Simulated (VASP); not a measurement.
# Ge (Fd-3m) in VASP: single point with PBEsol

Aim: the single point of Ge with PBEsol.

Program: VASP 6.6.1. These are calculated values, not measurements. Logs are shortened: lines on timing, memory, paths and dates and some standing lists are left out, and cuts for length are marked.

**1. The cell of the first run**

The structure is cubic, space group Fd-3m (No. 227). Conventional cell: a = 5.676 Å, b = 5.676 Å, c = 5.676 Å, α = 90.00°, β = 90.00°, γ = 90.00°. Within 3.2 Å of Ge (site symmetry -43m) lie 4 Ge at 2.46 Å.

**2. Single point, PBEsol**

The input, POSCAR:

```
Ge
1.0
    0.0000000000      2.8378824548      2.8378824548
    2.8378824548      0.0000000000      2.8378824548
    2.8378824548      2.8378824548      0.0000000000
Ge
2
Direct
    0.0000000000      0.0000000000      0.0000000000
    0.2500000000      0.2500000000      0.2500000000
```

The input, INCAR.step1:

```
SYSTEM = Ge
PREC = Accurate
ENCUT = 410
EDIFF = 1E-6
ISMEAR = 0
SIGMA = 0.1
LREAL = .FALSE.
LASPH = .TRUE.
NELM = 120
ALGO = Normal
ISIF = 2
LWAVE = .FALSE.
LCHARG = .TRUE.
GGA = PS
NBANDS = 21
GGA_COMPAT = .FALSE.
NEDOS = 2001
LORBIT = 11
```

The input, KPOINTS.step1:

```
regular mesh
0
G
  12 12 12
  0 0 0
```

The input, INCAR.step2:

```
SYSTEM = Ge
PREC = Accurate
ENCUT = 410
EDIFF = 1E-6
ISMEAR = -5
SIGMA = 0.1
LREAL = .FALSE.
LASPH = .TRUE.
NELM = 120
ALGO = Normal
ISIF = 2
LWAVE = .FALSE.
LCHARG = .FALSE.
GGA = PS
LORBIT = 10
NEDOS = 1001
ICHARG = 11
GGA_COMPAT = .FALSE.
```

The input, KPOINTS.step2:

```
regular mesh
0
G
  18 18 18
  0 0 0
```

Potentials or basis: VASP PAW PBE potentials, release 64 (Ge_d).

The run is started by

```
$ cat potpaw_PBE.64/Ge_d/POTCAR > POTCAR
$ cp INCAR.step1 INCAR
$ cp KPOINTS.step1 KPOINTS
$ mpirun -np 1 vasp_std > vasp.out
$ cp INCAR.step2 INCAR
$ cp KPOINTS.step2 KPOINTS
$ mpirun -np 1 vasp_std > vasp.out
```

OUTCAR:

```text
SYSTEM = Ge
   PREC = Accurate
   ENCUT = 410
   EDIFF = 1E-6
   ISMEAR = -5
   LREAL = .FALSE.
   LASPH = .TRUE.
   NELM = 120
   ISIF = 2
   GGA = PS
   LORBIT = 10
   ICHARG = 11

 ion  position               nearest neighbor table
   1  0.000  0.000  0.000-   2 2.46   2 2.46   2 2.46   2 2.46
   2  0.250  0.250  0.250-   1 2.46   1 2.46   1 2.46   1 2.46

  LATTYP: Found a face centered cubic cell.
 ALAT       =     5.6757649096

  Lattice vectors:

 A1 = (   0.0000000000,   2.8378824548,   2.8378824548)
 A2 = (   2.8378824548,   0.0000000000,   2.8378824548)
 A3 = (   2.8378824548,   2.8378824548,   0.0000000000)

Analysis of symmetry for initial positions (statically):
=====================================================================
 Subroutine PRICEL returns:
 Original cell was already a primitive cell.

 Routine SETGRP: Setting up the symmetry group for a
 face centered cubic supercell.

 Subroutine GETGRP returns: Found 48 space group operations
 (whereof 24 operations were pure point group operations)
 out of a pool of 48 trial point group operations.

The static configuration has the point symmetry T_d .
 The point group associated with its full space group is O_h .

Analysis of symmetry for dynamics (positions and initial velocities):
=====================================================================
 Subroutine PRICEL returns:
 Original cell was already a primitive cell.

 Routine SETGRP: Setting up the symmetry group for a
 face centered cubic supercell.

 Subroutine GETGRP returns: Found 48 space group operations
 (whereof 24 operations were pure point group operations)
 out of a pool of 48 trial point group operations.

The dynamic configuration has the point symmetry T_d .
 The point group associated with its full space group is O_h .

 Subroutine INISYM returns: Found 48 space group operations
 (whereof 24 operations are pure point group operations),
 and found     1 'primitive' translations

----------------------------------------------------------------------------------------

                                     Primitive cell

  volume of cell :      45.7102

  direct lattice vectors                    reciprocal lattice vectors
     0.000000000  2.837882455  2.837882455    -0.176187706  0.176187706  0.176187706
     2.837882455  0.000000000  2.837882455     0.176187706 -0.176187706  0.176187706
     2.837882455  2.837882455  0.000000000     0.176187706  0.176187706 -0.176187706

  length of vectors
[... 90 lines left out ...]
   ISIF   =      2    stress and relaxation
   ISYM   =      2    0-nonsym 1-usesym 2-fastsym
   POTIM  = 0.5000    time-step for ionic-motion
   TEBEG  =    0.0;   TEEND  =   0.0 temperature during run
   PSTRESS=    0.0 pullay stress
   NELECT =      28.0000    total number of electrons
   NUPDOWN=      -1.0000    fix difference up-down
   EMIN   =  10.00;   EMAX   =-10.00  energy-range for DOS
   EFERMI =   0.00;   METHOD = LEGACY
   ISMEAR =    -5;   SIGMA  =   0.10  broadening in eV -4-tet -1-fermi 0-gaus
   EFERMI_NEDOS =   21; number of points for ismear=-14 and -15
   IALGO  =     38    algorithm
   IMIX   =      4    mixing-type and parameters
     AMIX     =   0.40;   BMIX     =  1.00
     AMIX_MAG =   1.60;   BMIX_MAG =  1.00
  volume/ion in A,a.u.               =      22.86       154.23
  Fermi-wavevector in a.u.,A,eV,Ry     =   1.390347  2.627374 26.300931  1.933064
  Thomas-Fermi vector in A             =   2.514290
   LORBIT       =     10    0 simple, 1 ext, 2 COOP (PROOUT), +10 PAW based schemes
   GGA     = PS    functional components
   LHFCALC =     F    Hartree Fock is set to
   AEXX    =    0.0000 exact exchange contribution
   IVDW    =     0    specifies the selected vdW correction
   LEPSILON=     F    determine dielectric tensor
   LRPA    =     F    only Hartree local field effects (RPA)
 non-spin polarized calculation
 Fermi weights with tetrahedron method with Bloechl corrections
  energy-cutoff  :      410.00
  volume of cell :       45.71
 maximum number of plane-waves:       889

 number of electron      27.9999975 magnetization

 Free energy of the ion-electron system (eV)
  ---------------------------------------------------
  ext. energy  EPLUGINS =         0.00000000
  ---------------------------------------------------
  free energy    TOTEN  =        -9.87962392 eV

  energy without entropy =       -9.87962392  energy(sigma->0) =       -9.87962392

 E-fermi :   4.7636     XC(G=0): -10.0839

 val. band max:        4.7621086956   @ k =   0.0000   0.0000   0.0000
 cond. band min:       4.7621101206   @ k =   0.0000   0.0000   0.0000
 fundamental gap:      0.0000014250
 Fermi energy:         4.7635741442

 k-point     1 :       0.0000    0.0000    0.0000
  band No.  band energies     occupation
      1     -19.9773      2.00000
      2     -19.9773      2.00000
      3     -19.9773      2.00000
      4     -19.9413      2.00000
      5     -19.9413      2.00000
      6     -19.7353      2.00000
[... 481 lines left out ...]
      5     -19.9088      2.00000
      6     -19.7668      2.00000
[... 10 lines left out ...]
     17       8.4801      0.00000
     18      10.0921      0.00000

 [... further k-points ...]

------------------------ aborting loop because EDIFF is reached ----------------------------------------

  FORCE on cell =-STRESS in cart. coord.  units (eV):
  Direction    XX          YY          ZZ          XY          YZ          ZX
  --------------------------------------------------------------------------------------
  -------------------------------------------------------------------------------------
  Total       -0.1061187     -0.1061187     -0.1061187      0.0000000      0.0000000      0.0000000
  in kB       -3.7195396     -3.7195396     -3.7195396      0.0000000      0.0000000      0.0000000
  external PRESSURE =      -3.7195396 kB  Pullay stress =       0.0000000 kB

 VOLUME and BASIS-vectors are now :
 -----------------------------------------------------------------------------
  energy-cutoff  :      410.00
  volume of cell :       45.71
      direct lattice vectors                 reciprocal lattice vectors
     0.000000000  2.837882455  2.837882455    -0.176187706  0.176187706  0.176187706
     2.837882455  0.000000000  2.837882455     0.176187706 -0.176187706  0.176187706
     2.837882455  2.837882455  0.000000000     0.176187706  0.176187706 -0.176187706

 POSITION                                       TOTAL-FORCE (eV/Angst)
 -----------------------------------------------------------------------------------
      0.00000      0.00000      0.00000        -0.000000     -0.000000     -0.000000
      1.41894      1.41894      1.41894         0.000000      0.000000      0.000000
 -----------------------------------------------------------------------------------
    total drift:                               -0.000000     -0.000000     -0.000000

  FREE ENERGIE OF THE ION-ELECTRON SYSTEM (eV)
  ---------------------------------------------------
  free  energy   TOTEN  =        -9.8796239219 eV

  energy  without entropy=       -9.8796239219  energy(sigma->0) =       -9.87962392

 total charge

# of ion       s       p       d       tot
------------------------------------------
    1        1.130   1.249  10.023  12.401
    2        1.130   1.249  10.023  12.401
--------------------------------------------------
tot          2.260   2.497  20.045  24.803
```

OSZICAR.step1:

```text
N       E                     dE             d eps       ncg     rms          rms(c)
DAV:   1     0.173804945710E+03    0.17380E+03   -0.12766E+04  3373   0.319E+03
DAV:   2     0.153731381997E+02   -0.15843E+03   -0.15332E+03  3039   0.558E+02
DAV:   3    -0.923239462092E+01   -0.24606E+02   -0.24470E+02  3504   0.134E+02
DAV:   4    -0.100073997912E+02   -0.77501E+00   -0.77470E+00  3364   0.284E+01
DAV:   5    -0.100198474330E+02   -0.12448E-01   -0.12447E-01  3512   0.392E+00    0.321E+00
DAV:   6    -0.991984395383E+01    0.10000E+00   -0.33660E-02  4026   0.221E+00    0.183E+00
DAV:   7    -0.987209842543E+01    0.47746E-01   -0.57163E-02  3255   0.241E+00    0.157E-01
DAV:   8    -0.987311723610E+01   -0.10188E-02   -0.71223E-03  3432   0.119E+00    0.466E-02
DAV:   9    -0.987318346165E+01   -0.66226E-04   -0.30415E-04  3872   0.285E-01    0.135E-02
DAV:  10    -0.987320281953E+01   -0.19358E-04   -0.26925E-05  3322   0.449E-02    0.524E-03
DAV:  11    -0.987320365877E+01   -0.83924E-06   -0.64982E-06  4180   0.415E-02
   1 F= -.98732037E+01 E0= -.98730781E+01  d E =-.251110E-03
```

Wall time 2.7 min (1 thread of Intel Xeon 8481C, shared host); peak memory 0.21 GiB.

What came out:

```yaml
Valence_electrons_inside_the_program's_atomic_spheres: Ge 12.40
```

Caveat: the PAW data sets were made with another functional, which shifts forces and pressure a little.
